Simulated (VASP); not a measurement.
# Sr5AlO2 (R-3m) in VASP: single point with PBE

Aim: the single point of Sr5AlO2 with PBE.

Program: VASP 6.6.1. These are calculated values, not measurements. Logs are shortened: lines on timing, memory, paths and dates and some standing lists are left out, and cuts for length are marked.

### 1 The cell of the first run

It takes space group R-3m (No. 166, trigonal). The conventional cell has a = 7.897 Å, b = 7.897 Å, c = 22.987 Å, α = 90.00°, β = 90.00°, γ = 120.00°. Sr (site symmetry 3m) has 1 O at 2.19 Å within 2.9 Å. Within 5.2 Å of Sr (site symmetry 2/m) lie 2 Al at 3.95 Å and 6 Sr at 3.95 to 4.43 Å and 4 O at 4.29 Å. Al (site symmetry -3m) has 2 O at 1.68 Å within 2.2 Å. O (site symmetry 3m) has 1 Al at 1.68 Å and 1 Sr at 2.19 Å within 2.2 Å.

The cell was generated, and may not be a known phase.

### 2 Single point, PBE

INCAR reads:

```
ALGO = Normal
EDIFF = 1E-6
ENCUT = 1340
GGA = PE
GGA_COMPAT = F
ISIF = 2
ISMEAR = 0
LASPH = T
LCHARG = F
LREAL = F
LWAVE = F
NBANDS = 42
NELM = 120
PREC = Accurate
SIGMA = 0.2
```

KPOINTS reads:

```
k-points
0
Gamma
  3 3 3
```

POSCAR reads:

```
Sr5AlO2
1.0
    3.9482668126      2.2795329071      7.6622981602
   -3.9482668126      2.2795329071      7.6622981602
    0.0000000000     -4.5590658142      7.6622981602
Sr Al O
5 1 2
Direct
    0.3317782141      0.3317782141      0.3317782141
    0.6682217859      0.6682217859      0.6682217859
    0.0000000000      0.0000000000      0.5000000000
    0.5000000000      0.0000000000      0.0000000000
    0.0000000000      0.5000000000      0.0000000000
    0.5000000000      0.5000000000      0.5000000000
    0.5730931191      0.5730931191      0.5730931191
    0.4269068809      0.4269068809      0.4269068809
```

Potentials or basis: VASP PAW PBE potentials, release 64 (Sr_sv, Al, O_h).

Started as:

```sh
> cat potpaw_PBE.64/Sr_sv/POTCAR potpaw_PBE.64/Al/POTCAR potpaw_PBE.64/O_h/POTCAR > POTCAR
> mpirun -np 1 vasp_std > vasp.out
```

OUTCAR:

```text
EDIFF = 1E-6
   ENCUT = 1340
   GGA = PE
   ISIF = 2
   ISMEAR = 0
   LASPH = T
   LREAL = F
   NELM = 120
   PREC = Accurate

 ion  position               nearest neighbor table
   1  0.332  0.332  0.332-   8 2.19   6 3.87   4 4.43   5 4.43   3 4.43   2 4.56   2 4.56   2 4.56

   2  0.668  0.668  0.668-   7 2.19   6 3.87   4 4.43   5 4.43   3 4.43   1 4.56   1 4.56   1 4.56

   3  0.000  0.000  0.500-   6 3.95   6 3.95   5 3.95   4 3.95   4 3.95   5 3.95   1 4.43   2 4.43

   4  0.500  0.000  0.000-   5 3.95   5 3.95   3 3.95   6 3.95   3 3.95   6 3.95   1 4.43   2 4.43

   5  0.000  0.500  0.000-   4 3.95   4 3.95   3 3.95   3 3.95   6 3.95   6 3.95   1 4.43   2 4.43

   6  0.500  0.500  0.500-   7 1.68   8 1.68   1 3.87   2 3.87   3 3.95   3 3.95   4 3.95   4 3.95
                             5 3.95   5 3.95
   7  0.573  0.573  0.573-   6 1.68   2 2.19
   8  0.427  0.427  0.427-   6 1.68   1 2.19

  LATTYP: Found a trigonal (rhomboedric) cell.
 ALAT       =     8.9160470049
 COS(alpha) =     0.6078084036

  Lattice vectors:

 A1 = (   3.9482668126,   2.2795329071,   7.6622981602)
 A2 = (  -3.9482668126,   2.2795329071,   7.6622981602)
 A3 = (   0.0000000000,  -4.5590658142,   7.6622981602)

Analysis of symmetry for initial positions (statically):
=====================================================================
 Subroutine PRICEL returns:
 Original cell was already a primitive cell.

 Routine SETGRP: Setting up the symmetry group for a
 trigonal (rhombohedral) supercell.

 Subroutine GETGRP returns: Found 12 space group operations
 (whereof 12 operations were pure point group operations)
 out of a pool of 12 trial point group operations.

The static configuration has the point symmetry D_3d.

Analysis of symmetry for dynamics (positions and initial velocities):
=====================================================================
 Subroutine PRICEL returns:
 Original cell was already a primitive cell.

 Routine SETGRP: Setting up the symmetry group for a
 trigonal (rhombohedral) supercell.

 Subroutine GETGRP returns: Found 12 space group operations
 (whereof 12 operations were pure point group operations)
 out of a pool of 12 trial point group operations.

The dynamic configuration has the point symmetry D_3d.

 Subroutine INISYM returns: Found 12 space group operations
 (whereof 12 operations are pure point group operations),
 and found     1 'primitive' translations

----------------------------------------------------------------------------------------

                                     Primitive cell

  volume of cell :     413.7735

  direct lattice vectors                    reciprocal lattice vectors
     3.948266813  2.279532907  7.662298160     0.126637845  0.073114394  0.043503049
    -3.948266813  2.279532907  7.662298160    -0.126637845  0.073114394  0.043503049
     0.000000000 -4.559065814  7.662298160     0.000000000 -0.146228788  0.043503049

  length of vectors
     8.916047005  8.916047005  8.916047005     0.152562687  0.152562687  0.152562687

  position of ions in fractional coordinates (direct lattice)
     0.331778214  0.331778214  0.331778214
     0.668221786  0.668221786  0.668221786
     0.000000000  0.000000000  0.500000000
     0.500000000  0.000000000  0.000000000
     0.000000000  0.500000000  0.000000000
     0.500000000  0.500000000  0.500000000
     0.573093119  0.573093119  0.573093119
     0.426906881  0.426906881  0.426906881

  ion indices of the primitive-cell ions
   primitive index   ion index
                 1           1
                 2           2
                 3           3
                 4           4
                 5           5
                 6           6
                 7           7
                 8           8

----------------------------------------------------------------------------------------

 KPOINTS: k-points

Automatic generation of k-mesh.
 Grid dimensions read from file:
 generate k-points for:    3    3    3

 Generating k-lattice:

  Cartesian coordinates                     Fractional coordinates (reciprocal lattice)
     0.042212615  0.024371465  0.014501016     0.333333333  0.000000000  0.000000000
    -0.042212615  0.024371465  0.014501016     0.000000000  0.333333333  0.000000000
     0.000000000 -0.048742929  0.014501016     0.000000000  0.000000000  0.333333333

  Length of vectors
     0.050854229  0.050854229  0.050854229

  Shift w.r.t. Gamma in fractional coordinates (k-lattice)
     0.000000000  0.000000000  0.000000000

 Subroutine IBZKPT returns following result:
 ===========================================

 Found      6 irreducible k-points:

 Following reciprocal coordinates:
            Coordinates               Weight
  0.000000  0.000000  0.000000      1.000000
  0.333333 -0.000000  0.000000      6.000000
  0.333333  0.333333  0.000000      6.000000
 -0.333333  0.333333  0.000000      6.000000
  0.333333  0.333333  0.333333      2.000000
 -0.333333  0.333333  0.333333      6.000000
   k-points           NKPTS =      6   k-points in BZ     NKDIM =      6   number of bands    NBANDS=     42
   number of dos      NEDOS =    301   number of ions     NIONS =      8
   total plane-waves  NPLWV = ******
   dimension x,y,z NGX =   108 NGY =  108 NGZ =  108
   dimension x,y,z NGXF=   216 NGYF=  216 NGZF=  216
   ions per type =               5   1   2
   NGX,Y,Z   is equivalent  to a cutoff of  20.14, 20.14, 20.14 a.u.
   NGXF,Y,Z  is equivalent  to a cutoff of  40.27, 40.27, 40.27 a.u.
 SYSTEM =  unknown system
   PREC   = accura    normal or accurate (medium, high low for compatibility)
   ISTART =      0    job   : 0-new  1-cont  2-samecut
   ICHARG =      2    charge: 1-file 2-atom 10-const
   ISPIN  =      1    spin polarized calculation?
   LNONCOLLINEAR =      F non collinear calculations
   LSORBIT =      F    spin-orbit coupling
   LASPH  =      T    aspherical Exc in radial PAW
   ENCUT  = 1340.0 eV  98.49 Ry    9.92 a.u.  26.61 26.61 26.61*2*pi/ulx,y,z
   NELM   =    120;   NELMIN=  2; NELMDL= -5     # of ELM steps
   EDIFF  = 0.1E-05   stopping-criterion for ELM
   LREAL  =      F    real-space projection
   EDIFFG = 0.1E-04   stopping-criterion for IOM
   NSW    =      0    number of steps for IOM
   IBRION =     -1    ionic relax: 0-MD 1-quasi-New 2-CG
   NFREE  =      0    steps in history (QN), initial steepest desc. (CG)
   ISIF   =      2    stress and relaxation
   ISYM   =      2    0-nonsym 1-usesym 2-fastsym
   POTIM  = 0.5000    time-step for ionic-motion
   TEBEG  =    0.0;   TEEND  =   0.0 temperature during run
   PSTRESS=    0.0 pullay stress
   NELECT =      65.0000    total number of electrons
   NUPDOWN=      -1.0000    fix difference up-down
   EMIN   =  10.00;   EMAX   =-10.00  energy-range for DOS
   EFERMI =   0.00;   METHOD = LEGACY
   ISMEAR =     0;   SIGMA  =   0.20  broadening in eV -4-tet -1-fermi 0-gaus
   EFERMI_NEDOS =   21; number of points for ismear=-14 and -15
   IALGO  =     38    algorithm
   IMIX   =      4    mixing-type and parameters
     AMIX     =   0.40;   BMIX     =  1.00
     AMIX_MAG =   1.60;   BMIX_MAG =  1.00
  volume/ion in A,a.u.               =      51.72       349.04
  Fermi-wavevector in a.u.,A,eV,Ry     =   0.883334  1.669260 10.616345  0.780279
  Thomas-Fermi vector in A             =   2.004086
   LORBIT       =      0    0 simple, 1 ext, 2 COOP (PROOUT), +10 PAW based schemes
   GGA     = PE    functional components
   LHFCALC =     F    Hartree Fock is set to
   AEXX    =    0.0000 exact exchange contribution
   IVDW    =     0    specifies the selected vdW correction
   LEPSILON=     F    determine dielectric tensor
   LRPA    =     F    only Hartree local field effects (RPA)
 non-spin polarized calculation
 Gauss-broadening in eV      SIGMA  =   0.20
  energy-cutoff  :     1340.00
  volume of cell :      413.77
 maximum number of plane-waves:     46185
 NGX is ok and might be reduce to   108

 number of electron      65.0000000 magnetization

 Free energy of the ion-electron system (eV)
  ---------------------------------------------------
  ext. energy  EPLUGINS =         0.00000000
  ---------------------------------------------------
  free energy    TOTEN  =       -26.94751178 eV

  energy without entropy =      -26.77229765  energy(sigma->0) =      -26.85990472

 E-fermi :   0.8100     XC(G=0):  -6.5332

 val. band max:        0.8006714401   @ k =   0.3333   0.3333   0.0000
 cond. band min:       0.8168968154   @ k =   0.3333   0.3333   0.0000
 fundamental gap:      0.0162253754
 Fermi energy:         0.8100489726

 k-point     1 :       0.0000    0.0000    0.0000
  band No.  band energies     occupation
      1     -36.1602      2.00000
      2     -36.1409      2.00000
      3     -36.1409      2.00000
      4     -35.4839      2.00000
      5     -35.4811      2.00000
      6     -18.5904      2.00000
[... 34 lines left out ...]
     41       2.2781      0.00000
     42       2.2782      0.00000

 k-point     2 :       0.3333   -0.0000    0.0000
  band No.  band energies     occupation
      1     -36.1562      2.00000
      2     -36.1450      2.00000
      3     -36.1409      2.00000
      4     -35.4833      2.00000
      5     -35.4817      2.00000
      6     -18.5938      2.00000
[... 34 lines left out ...]
     41       2.2407      0.00000
     42       2.2764      0.00000

 k-point     3 :       0.3333    0.3333    0.0000
  band No.  band energies     occupation
      1     -36.1562      2.00000
      2     -36.1450      2.00000
      3     -36.1409      2.00000
      4     -35.4833      2.00000
      5     -35.4817      2.00000
      6     -18.5954      2.00000
[... 34 lines left out ...]
     41       2.2407      0.00000
     42       2.2728      0.00000

 k-point     4 :      -0.3333    0.3333    0.0000
  band No.  band energies     occupation
      1     -36.1506      2.00000
      2     -36.1506      2.00000
      3     -36.1409      2.00000
      4     -35.4825      2.00000
      5     -35.4825      2.00000
      6     -18.5958      2.00000
[... 34 lines left out ...]
     41       2.1731      0.00000
     42       2.4754      0.00000

 k-point     5 :       0.3333    0.3333    0.3333
  band No.  band energies     occupation
      1     -36.1602      2.00000
      2     -36.1409      2.00000
      3     -36.1409      2.00000
      4     -35.4839      2.00000
      5     -35.4811      2.00000
      6     -18.5957      2.00000
[... 34 lines left out ...]
     41       2.2577      0.00000
     42       2.2577      0.00000

 k-point     6 :      -0.3333    0.3333    0.3333
  band No.  band energies     occupation
      1     -36.1562      2.00000
      2     -36.1450      2.00000
      3     -36.1409      2.00000
      4     -35.4833      2.00000
      5     -35.4817      2.00000
      6     -18.5963      2.00000
[... 34 lines left out ...]
     41       2.1429      0.00000
     42       2.3688      0.00000

------------------------ aborting loop because EDIFF is reached ----------------------------------------

  FORCE on cell =-STRESS in cart. coord.  units (eV):
  Direction    XX          YY          ZZ          XY          YZ          ZX
  --------------------------------------------------------------------------------------
  -------------------------------------------------------------------------------------
  Total        0.2515584      0.2515584      1.3670179      0.0000000      0.0000000     -0.0000000
  in kB        0.9740623      0.9740623      5.2932465      0.0000000      0.0000000     -0.0000000
  external PRESSURE =       2.4137903 kB  Pullay stress =       0.0000000 kB

 VOLUME and BASIS-vectors are now :
 -----------------------------------------------------------------------------
  energy-cutoff  :     1340.00
  volume of cell :      413.77
      direct lattice vectors                 reciprocal lattice vectors
     3.948266813  2.279532907  7.662298160     0.126637845  0.073114394  0.043503049
    -3.948266813  2.279532907  7.662298160    -0.126637845  0.073114394  0.043503049
     0.000000000 -4.559065814  7.662298160     0.000000000 -0.146228788  0.043503049

 POSITION                                       TOTAL-FORCE (eV/Angst)
 -----------------------------------------------------------------------------------
      0.00000      0.00000      7.62655         0.000000      0.000000     -0.119829
      0.00000      0.00000     15.36034         0.000000     -0.000000      0.119829
      0.00000     -2.27953      3.83115         0.000000     -0.000000     -0.000000
      1.97413      1.13977      3.83115         0.000000     -0.000000     -0.000000
     -1.97413      1.13977      3.83115         0.000000     -0.000000      0.000000
      0.00000      0.00000     11.49345        -0.000000     -0.000000      0.000000
      0.00000      0.00000     13.17363         0.000000     -0.000000     -0.089921
      0.00000      0.00000      9.81326         0.000000     -0.000000      0.089921
 -----------------------------------------------------------------------------------
    total drift:                                0.000000      0.000000      0.000000

  FREE ENERGIE OF THE ION-ELECTRON SYSTEM (eV)
  ---------------------------------------------------
  free  energy   TOTEN  =       -26.9475117826 eV

  energy  without entropy=      -26.7722976474  energy(sigma->0) =      -26.85990472
```

It took 18 min on 1 thread of Intel Xeon Platinum 8259CL at 2.50GHz (Skylake/Cascade Lake), shared host; peak memory 2 GiB.

Results:

```
Free energy            : -26.9475 eV
Pressure               : 0.2 GPa
Largest force          : 0.120 eV/Å
Band gap on the k mesh : zero (an odd number of electrons rules out a gap without spin polarisation)
```

Forces in eV/Å, atoms in the order of the input:
```
Sr   0.000  0.000 -0.120
Sr   0.000  0.000  0.120
Sr   0.000  0.000  0.000
Sr   0.000  0.000  0.000
Sr   0.000  0.000  0.000
Al   0.000  0.000  0.000
O    0.000  0.000 -0.090
O    0.000  0.000  0.090
```

Stress tensor (GPa, compression positive):
```
0.10 0.00 0.00
0.00 0.10 0.00
0.00 0.00 0.53
```
